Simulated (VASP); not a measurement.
# Sn in VASP: notebook

The runs below take Sn through single point, with r2SCAN, PBEsol.

All numbers are computed with VASP 6.6.1; they aren't measurements. Logs are shortened: lines on timing, memory, paths and dates and some standing lists are left out, and cuts for length are marked.

## Step 1: The cell of the first run

The cell holds layers of an interface, 6 atoms: a = 4.013 Å, b = 4.013 Å, c = 13.723 Å, α = 90.00°, β = 90.00°, γ = 120.00°.

## Step 2: Single point, r2SCAN

Contents of POSCAR:

```
Sn
1.0
    2.8377960000     -2.8377960000      0.0000000000
    0.0000000000      2.8377960000     -2.8377960000
    7.9231470000      7.9231470000      7.9231470000
Sn
6
Direct
    0.0000000000      0.0000000000      0.0200420000
    0.0000000000      0.0000000000      0.2299580000
    0.3333330000      0.6666670000      0.3533750000
    0.3333330000      0.6666670000      0.5632910000
    0.6666670000      0.3333330000      0.6867090000
    0.6666670000      0.3333330000      0.8966250000
```

Contents of INCAR.step1:

```
PREC = Accurate ; ENCUT = 440
ISMEAR = -1 ; SIGMA = 0.05
LREAL = False ; LASPH = True
NELM = 120 ; NBANDS = 51
GGA = PE ; ALGO = Normal
EDIFF = 1E-5 ; LWAVE = True
LCHARG = False ; GGA_COMPAT = False
```

Contents of INCAR.step2:

```
PREC = Accurate ; ENCUT = 440
EDIFF = 1E-6 ; ISMEAR = -1
SIGMA = 0.05 ; LREAL = False
LASPH = True ; NELM = 120
ALGO = Normal ; ISIF = 2
LWAVE = False ; LCHARG = True
METAGGA = R2SCAN ; LMIXTAU = True
LELF = True ; LVHAR = True
NBANDS = 51 ; ISTART = 1
GGA_COMPAT = False
```

Contents of KPOINTS:

```
Automatic mesh
0
Gamma
  4 4 2
```

Potentials or basis: VASP PAW PBE potentials, release 64 (Sn_d).

On the command line:

```
> cat potpaw_PBE.64/Sn_d/POTCAR > POTCAR
> cp INCAR.step1 INCAR
> mpirun -np 1 vasp_std > vasp.out
> cp INCAR.step2 INCAR
> mpirun -np 1 vasp_std > vasp.out
```

OUTCAR:

```text
PREC = Accurate
   ENCUT = 440
   EDIFF = 1E-6
   ISMEAR = -1
   LREAL = False
   LASPH = True
   NELM = 120
   ISIF = 2
   METAGGA = R2SCAN
   ISTART = 1

 ion  position               nearest neighbor table
   1  0.000  0.000  0.020-   6 2.87   6 2.87   6 2.87   2 2.88
   2  0.000  0.000  0.230-   3 2.87   3 2.87   3 2.87   1 2.88
   3  0.333  0.667  0.353-   2 2.87   2 2.87   2 2.87   4 2.88
   4  0.333  0.667  0.563-   5 2.87   5 2.87   5 2.87   3 2.88
   5  0.667  0.333  0.687-   4 2.87   4 2.87   4 2.87   6 2.88
   6  0.667  0.333  0.897-   1 2.87   1 2.87   1 2.87   5 2.88

  LATTYP: Found a hexagonal cell.
 ALAT       =     4.0132495904
 C/A-ratio  =     3.4194965577

  Lattice vectors:

 A1 = (   2.8377960000,  -2.8377960000,   0.0000000000)
 A2 = (   0.0000000000,   2.8377960000,  -2.8377960000)
 A3 = (   7.9231470000,   7.9231470000,   7.9231470000)

Analysis of symmetry for initial positions (statically):
=====================================================================
 Subroutine PRICEL returns following result:

  LATTYP: Found a trigonal (rhomboedric) cell.
 ALAT       =     5.1277764152
 COS(alpha) =     0.6937302878

  Lattice vectors:

 A1 = (   3.5869774130,   0.7491842508,   3.5869774130)
 A2 = (   3.5869774130,   3.5869802508,   0.7491814130)
 A3 = (   0.7491921740,   3.5869824984,   3.5869881740)

   3 primitive cells build up your supercell.

 Routine SETGRP: Setting up the symmetry group for a
 hexagonal supercell.

 Subroutine GETGRP returns: Found 12 space group operations
 (whereof  6 operations were pure point group operations)
 out of a pool of 24 trial point group operations.

The static configuration has the point symmetry C_3v.
 The point group associated with its full space group is D_3d.

Analysis of symmetry for dynamics (positions and initial velocities):
=====================================================================
 Subroutine PRICEL returns following result:

  LATTYP: Found a trigonal (rhomboedric) cell.
 ALAT       =     5.1277764152
 COS(alpha) =     0.6937302878

  Lattice vectors:

 A1 = (   3.5869774130,   0.7491842508,   3.5869774130)
 A2 = (   3.5869774130,   3.5869802508,   0.7491814130)
 A3 = (   0.7491921740,   3.5869824984,   3.5869881740)

   3 primitive cells build up your supercell.
[... 89 lines left out ...]
   LASPH  =      T    aspherical Exc in radial PAW
   ENCUT  =  440.0 eV  32.34 Ry    5.69 a.u.   6.86  6.86 23.47*2*pi/ulx,y,z
   NELM   =    120;   NELMIN=  2; NELMDL=  0     # of ELM steps
   EDIFF  = 0.1E-05   stopping-criterion for ELM
   LREAL  =      F    real-space projection
   EDIFFG = 0.1E-04   stopping-criterion for IOM
   NSW    =      0    number of steps for IOM
   IBRION =     -1    ionic relax: 0-MD 1-quasi-New 2-CG
   NFREE  =      0    steps in history (QN), initial steepest desc. (CG)
   ISIF   =      2    stress and relaxation
   ISYM   =      2    0-nonsym 1-usesym 2-fastsym
   POTIM  = 0.5000    time-step for ionic-motion
   TEBEG  =    0.0;   TEEND  =   0.0 temperature during run
   PSTRESS=    0.0 pullay stress
   NELECT =      84.0000    total number of electrons
   NUPDOWN=      -1.0000    fix difference up-down
   EMIN   =  10.00;   EMAX   =-10.00  energy-range for DOS
   EFERMI =   0.00;   METHOD = LEGACY
   ISMEAR =    -1;   SIGMA  =   0.05  broadening in eV -4-tet -1-fermi 0-gaus
   EFERMI_NEDOS =   21; number of points for ismear=-14 and -15
   IALGO  =     38    algorithm
   IMIX   =      4    mixing-type and parameters
     AMIX     =   0.40;   BMIX     =  1.00
     AMIX_MAG =   1.60;   BMIX_MAG =  1.00
  volume/ion in A,a.u.               =      31.90       215.29
  Fermi-wavevector in a.u.,A,eV,Ry     =   1.244059  2.350930 21.057488  1.547682
  Thomas-Fermi vector in A             =   2.378342
   LORBIT       =      0    0 simple, 1 ext, 2 COOP (PROOUT), +10 PAW based schemes
   METAGGA = R2SCAN    functional components
   LHFCALC =     F    Hartree Fock is set to
   AEXX    =    0.0000 exact exchange contribution
   IVDW    =     0    specifies the selected vdW correction
   LEPSILON=     F    determine dielectric tensor
   LRPA    =     F    only Hartree local field effects (RPA)
 non-spin polarized calculation
  energy-cutoff  :      440.00
  volume of cell :      191.42
 maximum number of plane-waves:      4032
 NGX is ok and might be reduce to    28
   NGX = 13   NGY = 13   NGZ = 47

 number of electron      84.0000029 magnetization

 Free energy of the ion-electron system (eV)
  ---------------------------------------------------
  ext. energy  EPLUGINS =         0.00000000
  ---------------------------------------------------
  free energy    TOTEN  =      -145.79908119 eV

  energy without entropy =     -145.71968970  energy(sigma->0) =     -145.75938545

 E-fermi :   6.2913     XC(G=0): -10.0853

 val. band max:        6.2885835671   @ k =   0.0000   0.0000   0.5000
 cond. band min:       6.2991833716   @ k =   0.2500   0.0000   0.5000
 fundamental gap:      0.0105998045
 Fermi energy:         6.2913220041

 k-point     1 :       0.0000    0.0000    0.0000
  band No.  band energies     occupation
      1     -16.2400      2.00000
      2     -16.2400      2.00000
      3     -16.2397      2.00000
      4     -16.2397      2.00000
      5     -16.2078      2.00000
      6     -16.2075      2.00000
[... 421 lines left out ...]
     50      10.5977      0.00000
     51      12.1151      0.00000

------------------------ aborting loop because EDIFF is reached ----------------------------------------

  FORCE on cell =-STRESS in cart. coord.  units (eV):
  Direction    XX          YY          ZZ          XY          YZ          ZX
  --------------------------------------------------------------------------------------
  -------------------------------------------------------------------------------------
  Total        3.5657269      3.5657269      3.5657269     -0.8804249     -0.8804249     -0.8804249
  in kB       29.8453958     29.8453958     29.8453958     -7.3692210     -7.3692210     -7.3692210
  external PRESSURE =      29.8453958 kB  Pullay stress =       0.0000000 kB

 VOLUME and BASIS-vectors are now :
 -----------------------------------------------------------------------------
  energy-cutoff  :      440.00
  volume of cell :      191.42
      direct lattice vectors                 reciprocal lattice vectors
     2.837796000 -2.837796000  0.000000000     0.234924098 -0.117462049 -0.117462049
     0.000000000  2.837796000 -2.837796000     0.117462049  0.117462049 -0.234924098
     7.923147000  7.923147000  7.923147000     0.042070825  0.042070825  0.042070825

 POSITION                                       TOTAL-FORCE (eV/Angst)
 -----------------------------------------------------------------------------------
      0.15880      0.15880      0.15880        -0.244318     -0.244318     -0.244318
      1.82199      1.82199      1.82199         0.244318      0.244318      0.244318
      3.74577      3.74578      0.90798        -0.244318     -0.244318     -0.244318
      5.40897      5.40897      2.57117         0.244318      0.244318      0.244318
      7.33276      4.49496      4.49497        -0.244318     -0.244318     -0.244318
      8.99596      6.15816      6.15816         0.244318      0.244318      0.244318
 -----------------------------------------------------------------------------------
    total drift:                                0.000000      0.000000      0.000000

  FREE ENERGIE OF THE ION-ELECTRON SYSTEM (eV)
  ---------------------------------------------------
  free  energy   TOTEN  =      -145.7990811946 eV

  energy  without entropy=     -145.7196897031  energy(sigma->0) =     -145.75938545
```

OUTCAR.step1:

```text
PREC = Accurate
   ENCUT = 440
   ISMEAR = -1
   LREAL = False
   LASPH = True
   NELM = 120
[... 665 lines left out ...]
      5.40897      5.40897      2.57117         0.020209      0.020209      0.020209
      7.33276      4.49496      4.49497        -0.020209     -0.020209     -0.020209
      8.99596      6.15816      6.15816         0.020209      0.020209      0.020209
 -----------------------------------------------------------------------------------
    total drift:                                0.000000      0.000000      0.000000

  FREE ENERGIE OF THE ION-ELECTRON SYSTEM (eV)
  ---------------------------------------------------
  free  energy   TOTEN  =       -20.7860593499 eV

  energy  without entropy=      -20.6951261229  energy(sigma->0) =      -20.74059274
```

Wall time 4.6 min (1 thread of Intel Xeon Platinum 8259CL at 2.50GHz (Skylake/Cascade Lake), shared host); peak memory 0.29 GiB.

Results:

- Free energy: -145.7991 eV
- Pressure: 3.0 GPa
- Largest force: 0.423 eV/Å
- Band gap on the k mesh: zero (band 42 reaches 8.33 eV, above the bottom of band 43 at 5.87 eV)

Forces in eV/Å, atoms in the order of the input:
```
Sn  -0.244 -0.244 -0.244
Sn   0.244  0.244  0.244
Sn  -0.244 -0.244 -0.244
Sn   0.244  0.244  0.244
Sn  -0.244 -0.244 -0.244
Sn   0.244  0.244  0.244
```

Caveat: the k points lie up to 0.45 Å⁻¹ apart; the PAW data sets were made with another functional, which shifts forces and pressure a little; spin-orbit coupling is left out, which moves the levels of the heavy elements.

## Step 3: Single point, PBEsol

Contents of INCAR:

```
PREC = Accurate
ENCUT = 400
EDIFF = 1E-6
ISMEAR = -1
SIGMA = 0.05
LREAL = False
LASPH = True
NELM = 120
ALGO = Normal
ISIF = 2
LWAVE = False
LCHARG = False
GGA = PS
NBANDS = 51
GGA_COMPAT = False
```

Contents of KPOINTS:

```
Automatic mesh
0
Gamma
  6 6 3
```

Contents of POSCAR:

```
Sn
1.0
    2.8377960000     -2.8377960000      0.0000000000
    0.0000000000      2.8377960000     -2.8377960000
    7.9231466869      7.9231466869      7.9231466869
Sn
6
Direct
    1.0000000000      1.0000000000      0.0200420000
    1.0000000000      1.0000000000      0.2299580000
    0.3333333000      0.6666667000      0.3533753000
    0.3333333000      0.6666667000      0.5632913000
    0.6666667000      0.3333333000      0.6867087000
    0.6666667000      0.3333333000      0.8966247000
```

Potentials or basis: VASP PAW PBE potentials, release 64 (Sn_d).

On the command line:

```
> cat potpaw_PBE.64/Sn_d/POTCAR > POTCAR
> mpirun -np 1 vasp_std > vasp.out
```

Wall time 2.3 min (1 thread of Intel Xeon Platinum 8259CL at 2.50GHz (Skylake/Cascade Lake), shared host); peak memory 0.27 GiB.

The run converged. Its results:

| Property | Result |
| --- | --- |
| Free energy | -23.6711 eV |
| Pressure | 1.3 GPa |
| Largest force | 0.021 eV/Å |
| Band gap on the k mesh | zero (band 42 reaches 8.17 eV, above the bottom of band 43 at 5.43 eV) |

Forces on the atoms (eV/Å):
```
Sn  -0.012 -0.012 -0.012
Sn   0.012  0.012  0.012
Sn  -0.012 -0.012 -0.012
Sn   0.012  0.012  0.012
Sn  -0.012 -0.012 -0.012
Sn   0.012  0.012  0.012
```

Stress tensor (GPa, compression positive):
```
 1.27 -0.67 -0.67
-0.67  1.27 -0.67
-0.67 -0.67  1.27
```

Levels at points of the mesh, in eV from the Fermi level:
```
           k point  band 40  band 41  band 42  band 43  band 44  band 45
(0.00, 0.00, 0.00)     1.25     1.25     2.11     2.11     2.77     2.77
(0.50, 0.00, 0.00)    -0.91    -0.85    -0.20    -0.20     0.22     0.22
```

Caveat: the PAW data sets were made with another functional, which shifts forces and pressure a little; spin-orbit coupling is left out, which moves the levels of the heavy elements.
